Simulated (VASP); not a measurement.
# ZrTa3Ge4 (P4/mmm) in VASP: single point with PBE

Aim: the single point of ZrTa3Ge4 with PBE.

Everything below comes from runs of VASP 6.6.1. Logs are shortened: lines on timing, memory, paths and dates and some standing lists are left out, and cuts for length are marked.

### 1 The cell of the first run

Symmetry: P4/mmm, No. 123, tetragonal system. The conventional cell has a = 5.878 Å, b = 5.878 Å, c = 7.177 Å, α = 90.00°, β = 90.00°, γ = 90.00°. Within 5.2 Å of Zr (site symmetry 4/mmm) lie 8 Ge at 3.97 Å and 8 Ta at 4.31 Å. Ta (site symmetry 4/mmm) has 4 Ge at 2.45 Å and 2 Ta at 2.46 Å within 3.2 Å. Within 3.0 Å of Ta (site symmetry 4mm) lie 2 Ta at 2.26 to 2.46 Å. Ge (site symmetry m2m) has 2 Ge at 2.41 Å and 1 Ta at 2.45 Å within 3.2 Å.

The cell was generated, and may not be a known phase.

### 2 Single point, PBE

INCAR reads:

```
SYSTEM = ZrTa3Ge4
PREC = Accurate ; ENCUT = 500
EDIFF = 1E-6 ; ISMEAR = 0
SIGMA = 0.2 ; LREAL = .FALSE.
LASPH = .TRUE. ; NELM = 120
ALGO = Normal ; ISIF = 2
LWAVE = .FALSE. ; LCHARG = .FALSE.
GGA = PE ; NBANDS = 60
GGA_COMPAT = .FALSE.
```

KPOINTS reads:

```
regular mesh
0
G
  3 3 3
  0 0 0
```

POSCAR reads:

```
ZrTa3Ge4
1.0
    5.8775403141      0.0000000000      0.0000000000
    0.0000000000      5.8775403141      0.0000000000
    0.0000000000      0.0000000000      7.1768497121
Zr Ta Ge
1 3 4
Direct
    0.0000000000      0.0000000000      0.0000000000
    0.5000000000      0.5000000000      0.5000000000
    0.5000000000      0.5000000000      0.1576466989
    0.5000000000      0.5000000000      0.8423533011
    0.7953456780      0.7953456780      0.5000000000
    0.2046543220      0.2046543220      0.5000000000
    0.2046543220      0.7953456780      0.5000000000
    0.7953456780      0.2046543220      0.5000000000
```

Potentials or basis: VASP PAW PBE potentials, release 64 (Zr_sv, Ta_pv, Ge_d).

Started as:

```sh
cat potpaw_PBE.64/Zr_sv/POTCAR potpaw_PBE.64/Ta_pv/POTCAR potpaw_PBE.64/Ge_d/POTCAR > POTCAR
mpirun -np 1 vasp_std > vasp.out
```

OUTCAR:

```text
SYSTEM = ZrTa3Ge4
   PREC = Accurate
   ENCUT = 500
   EDIFF = 1E-6
   ISMEAR = 0
   LREAL = .FALSE.
   LASPH = .TRUE.
   NELM = 120
   ISIF = 2
   GGA = PE

 ion  position               nearest neighbor table
   1  0.000  0.000  0.000-
   2  0.500  0.500  0.500-   5 2.45   6 2.45   7 2.45   8 2.45   3 2.46   4 2.46
   3  0.500  0.500  0.158-   4 2.26   2 2.46
   4  0.500  0.500  0.842-   3 2.26   2 2.46
   5  0.795  0.795  0.500-   7 2.41   8 2.41   2 2.45
   6  0.205  0.205  0.500-   7 2.41   8 2.41   2 2.45
   7  0.205  0.795  0.500-   5 2.41   6 2.41   2 2.45
   8  0.795  0.205  0.500-   5 2.41   6 2.41   2 2.45

  LATTYP: Found a simple tetragonal cell.
 ALAT       =     5.8775403141
 C/A-ratio  =     1.2210634600

  Lattice vectors:

 A1 = (   5.8775403141,   0.0000000000,   0.0000000000)
 A2 = (   0.0000000000,   5.8775403141,   0.0000000000)
 A3 = (   0.0000000000,   0.0000000000,   7.1768497121)

Analysis of symmetry for initial positions (statically):
=====================================================================
 Subroutine PRICEL returns:
 Original cell was already a primitive cell.

 Routine SETGRP: Setting up the symmetry group for a
 simple tetragonal supercell.

 Subroutine GETGRP returns: Found 16 space group operations
 (whereof 16 operations were pure point group operations)
 out of a pool of 16 trial point group operations.

The static configuration has the point symmetry D_4h.

Analysis of symmetry for dynamics (positions and initial velocities):
=====================================================================
 Subroutine PRICEL returns:
 Original cell was already a primitive cell.

 Routine SETGRP: Setting up the symmetry group for a
 simple tetragonal supercell.

 Subroutine GETGRP returns: Found 16 space group operations
 (whereof 16 operations were pure point group operations)
 out of a pool of 16 trial point group operations.

The dynamic configuration has the point symmetry D_4h.

 Subroutine INISYM returns: Found 16 space group operations
 (whereof 16 operations are pure point group operations),
 and found     1 'primitive' translations

----------------------------------------------------------------------------------------

                                     Primitive cell

  volume of cell :     247.9277

  direct lattice vectors                    reciprocal lattice vectors
     5.877540314  0.000000000  0.000000000     0.170139199  0.000000000  0.000000000
     0.000000000  5.877540314  0.000000000     0.000000000  0.170139199  0.000000000
     0.000000000  0.000000000  7.176849712     0.000000000  0.000000000  0.139336901

  length of vectors
     5.877540314  5.877540314  7.176849712     0.170139199  0.170139199  0.139336901

  position of ions in fractional coordinates (direct lattice)
     0.000000000  0.000000000  0.000000000
     0.500000000  0.500000000  0.500000000
     0.500000000  0.500000000  0.157646699
     0.500000000  0.500000000  0.842353301
     0.795345678  0.795345678  0.500000000
     0.204654322  0.204654322  0.500000000
     0.204654322  0.795345678  0.500000000
     0.795345678  0.204654322  0.500000000

  ion indices of the primitive-cell ions
   primitive index   ion index
                 1           1
                 2           2
                 3           3
                 4           4
                 5           5
                 6           6
                 7           7
                 8           8

----------------------------------------------------------------------------------------

 KPOINTS: regular mesh

Automatic generation of k-mesh.
 Grid dimensions read from file:
 generate k-points for:    3    3    3

 Generating k-lattice:

  Cartesian coordinates                     Fractional coordinates (reciprocal lattice)
     0.056713066  0.000000000  0.000000000     0.333333333  0.000000000  0.000000000
     0.000000000  0.056713066  0.000000000     0.000000000  0.333333333  0.000000000
     0.000000000  0.000000000  0.046445634     0.000000000  0.000000000  0.333333333

  Length of vectors
     0.056713066  0.056713066  0.046445634

  Shift w.r.t. Gamma in fractional coordinates (k-lattice)
     0.000000000  0.000000000  0.000000000

 Subroutine IBZKPT returns following result:
 ===========================================

 Found      6 irreducible k-points:

 Following reciprocal coordinates:
            Coordinates               Weight
  0.000000  0.000000  0.000000      1.000000
  0.333333  0.000000  0.000000      4.000000
  0.333333  0.333333  0.000000      4.000000
  0.000000  0.000000  0.333333      2.000000
  0.333333  0.000000  0.333333      8.000000
  0.333333  0.333333  0.333333      8.000000
   k-points           NKPTS =      6   k-points in BZ     NKDIM =      6   number of bands    NBANDS=     60
   number of dos      NEDOS =    301   number of ions     NIONS =      8
   total plane-waves  NPLWV = 124416
   dimension x,y,z NGX =    48 NGY =   48 NGZ =   54
   dimension x,y,z NGXF=    96 NGYF=   96 NGZF=  108
   ions per type =               1   3   4
   NGX,Y,Z   is equivalent  to a cutoff of  13.58, 13.58, 12.51 a.u.
   NGXF,Y,Z  is equivalent  to a cutoff of  27.15, 27.15, 25.02 a.u.
 SYSTEM =  ZrTa3Ge4
   PREC   = accura    normal or accurate (medium, high low for compatibility)
   ISTART =      0    job   : 0-new  1-cont  2-samecut
   ICHARG =      2    charge: 1-file 2-atom 10-const
   ISPIN  =      1    spin polarized calculation?
   LNONCOLLINEAR =      F non collinear calculations
   LSORBIT =      F    spin-orbit coupling
   LASPH  =      T    aspherical Exc in radial PAW
   ENCUT  =  500.0 eV  36.75 Ry    6.06 a.u.  10.72 10.72 13.09*2*pi/ulx,y,z
   NELM   =    120;   NELMIN=  2; NELMDL= -5     # of ELM steps
   EDIFF  = 0.1E-05   stopping-criterion for ELM
   LREAL  =      F    real-space projection
   EDIFFG = 0.1E-04   stopping-criterion for IOM
   NSW    =      0    number of steps for IOM
   IBRION =     -1    ionic relax: 0-MD 1-quasi-New 2-CG
   NFREE  =      0    steps in history (QN), initial steepest desc. (CG)
   ISIF   =      2    stress and relaxation
   ISYM   =      2    0-nonsym 1-usesym 2-fastsym
   POTIM  = 0.5000    time-step for ionic-motion
   TEBEG  =    0.0;   TEEND  =   0.0 temperature during run
   PSTRESS=    0.0 pullay stress
   NELECT =     101.0000    total number of electrons
   NUPDOWN=      -1.0000    fix difference up-down
   EMIN   =  10.00;   EMAX   =-10.00  energy-range for DOS
   EFERMI =   0.00;   METHOD = LEGACY
   ISMEAR =     0;   SIGMA  =   0.20  broadening in eV -4-tet -1-fermi 0-gaus
   EFERMI_NEDOS =   21; number of points for ismear=-14 and -15
   IALGO  =     38    algorithm
   IMIX   =      4    mixing-type and parameters
     AMIX     =   0.40;   BMIX     =  1.00
     AMIX_MAG =   1.60;   BMIX_MAG =  1.00
  volume/ion in A,a.u.               =      30.99       209.14
  Fermi-wavevector in a.u.,A,eV,Ry     =   1.213594  2.293361 20.038818  1.472812
  Thomas-Fermi vector in A             =   2.349042
   LORBIT       =      0    0 simple, 1 ext, 2 COOP (PROOUT), +10 PAW based schemes
   GGA     = PE    functional components
   LHFCALC =     F    Hartree Fock is set to
   AEXX    =    0.0000 exact exchange contribution
   IVDW    =     0    specifies the selected vdW correction
   LEPSILON=     F    determine dielectric tensor
   LRPA    =     F    only Hartree local field effects (RPA)
 non-spin polarized calculation
 Gauss-broadening in eV      SIGMA  =   0.20
  energy-cutoff  :      500.00
  volume of cell :      247.93
 maximum number of plane-waves:      6310
 NGX is ok and might be reduce to    48

 number of electron     100.9999961 magnetization

 Free energy of the ion-electron system (eV)
  ---------------------------------------------------
  ext. energy  EPLUGINS =         0.00000000
  ---------------------------------------------------
  free energy    TOTEN  =       -49.04493635 eV

  energy without entropy =      -48.88400174  energy(sigma->0) =      -48.96446904

 E-fermi :   2.6631     XC(G=0):  -9.0532

 val. band max:        2.5708458115   @ k =   0.3333   0.0000   0.0000
 cond. band min:       2.7132316877   @ k =   0.3333   0.0000   0.3333
 fundamental gap:      0.1423858762
 Fermi energy:         2.6630726461

 k-point     1 :       0.0000    0.0000    0.0000
  band No.  band energies     occupation
      1     -48.1725      2.00000
      2     -33.3817      2.00000
      3     -32.3057      2.00000
      4     -32.3057      2.00000
      5     -32.1556      2.00000
      6     -31.9506      2.00000
[... 52 lines left out ...]
     59       4.8169      0.00000
     60       4.8280      0.00000

 k-point     2 :       0.3333    0.0000    0.0000
  band No.  band energies     occupation
      1     -48.1725      2.00000
      2     -33.3817      2.00000
      3     -32.3057      2.00000
      4     -32.3057      2.00000
      5     -32.1556      2.00000
      6     -31.9507      2.00000
[... 52 lines left out ...]
     59       3.9691      0.00000
     60       4.1538      0.00000

 k-point     3 :       0.3333    0.3333    0.0000
  band No.  band energies     occupation
      1     -48.1725      2.00000
      2     -33.3817      2.00000
      3     -32.3057      2.00000
      4     -32.3057      2.00000
      5     -32.1556      2.00000
      6     -31.9507      2.00000
[... 52 lines left out ...]
     59       4.2726      0.00000
     60       4.3193      0.00000

 k-point     4 :       0.0000    0.0000    0.3333
  band No.  band energies     occupation
      1     -48.1725      2.00000
      2     -33.6298      2.00000
      3     -32.2965      2.00000
      4     -32.2965      2.00000
      5     -31.9652      2.00000
      6     -31.9652      2.00000
[... 52 lines left out ...]
     59       4.2825      0.00000
     60       4.6802      0.00000

 k-point     5 :       0.3333    0.0000    0.3333
  band No.  band energies     occupation
      1     -48.1725      2.00000
      2     -33.6298      2.00000
      3     -32.2966      2.00000
      4     -32.2965      2.00000
      5     -31.9652      2.00000
      6     -31.9652      2.00000
[... 52 lines left out ...]
     59       4.3381      0.00000
     60       4.5397      0.00000

 k-point     6 :       0.3333    0.3333    0.3333
  band No.  band energies     occupation
      1     -48.1725      2.00000
      2     -33.6298      2.00000
      3     -32.2966      2.00000
      4     -32.2966      2.00000
      5     -31.9652      2.00000
      6     -31.9652      2.00000
[... 52 lines left out ...]
     59       4.2104      0.00000
     60       4.6909      0.00000

------------------------ aborting loop because EDIFF is reached ----------------------------------------

  FORCE on cell =-STRESS in cart. coord.  units (eV):
  Direction    XX          YY          ZZ          XY          YZ          ZX
  --------------------------------------------------------------------------------------
  -------------------------------------------------------------------------------------
  Total       -0.0195242     -0.0195242      0.2425932      0.0000000      0.0000000      0.0000000
  in kB       -0.1261705     -0.1261705      1.5677044      0.0000000      0.0000000      0.0000000
  external PRESSURE =       0.4384544 kB  Pullay stress =       0.0000000 kB

 VOLUME and BASIS-vectors are now :
 -----------------------------------------------------------------------------
  energy-cutoff  :      500.00
  volume of cell :      247.93
      direct lattice vectors                 reciprocal lattice vectors
     5.877540314  0.000000000  0.000000000     0.170139199  0.000000000  0.000000000
     0.000000000  5.877540314  0.000000000     0.000000000  0.170139199  0.000000000
     0.000000000  0.000000000  7.176849712     0.000000000  0.000000000  0.139336901

 POSITION                                       TOTAL-FORCE (eV/Angst)
 -----------------------------------------------------------------------------------
      0.00000      0.00000      0.00000         0.000000      0.000000      0.000000
      2.93877      2.93877      3.58842         0.000000      0.000000      0.000000
      2.93877      2.93877      1.13141         0.000000      0.000000      0.079365
      2.93877      2.93877      6.04544         0.000000      0.000000     -0.079365
      4.67468      4.67468      3.58842        -0.000262     -0.000262      0.000000
      1.20286      1.20286      3.58842         0.000262      0.000262     -0.000000
      1.20286      4.67468      3.58842         0.000262     -0.000262     -0.000000
      4.67468      1.20286      3.58842        -0.000262      0.000262      0.000000
 -----------------------------------------------------------------------------------
    total drift:                                0.000000      0.000000     -0.000000

  FREE ENERGIE OF THE ION-ELECTRON SYSTEM (eV)
  ---------------------------------------------------
  free  energy   TOTEN  =       -49.0449363476 eV

  energy  without entropy=      -48.8840017405  energy(sigma->0) =      -48.96446904
```

Run time: 3.7 min. Hardware: 1 thread of Intel Xeon 8481C, shared host; peak memory 0.38 GiB.

Results:

```yaml
Free_energy: -49.0449 eV
Pressure: 0.0 GPa
Largest_force: 0.079 eV/Å
Band_gap_on_the_k_mesh: zero (an odd number of electrons rules out a gap without spin polarisation)
```

Forces on the atoms (eV/Å):
```
Zr   0.000  0.000  0.000
Ta   0.000  0.000  0.000
Ta   0.000  0.000  0.079
Ta   0.000  0.000 -0.079
Ge   0.000  0.000  0.000
Ge   0.000  0.000  0.000
Ge   0.000  0.000  0.000
Ge   0.000  0.000  0.000
```

Levels at points of the mesh, in eV from the Fermi level:
```csv
k point,band 47,band 48,band 49,band 50,band 51,band 52,band 53,band 54
"(0.00, 0.00, 0.00)",-0.48,-0.48,-0.45,-0.38,0.14,0.14,0.32,0.92
```

Caveat: spin-orbit coupling is left out, which moves the levels of the heavy elements; an odd number of electrons without spin polarisation forces a metal; a magnetic or distorted state may lie lower.

The gap in the log of VASP goes by the Fermi energy; the results here count the filled bands.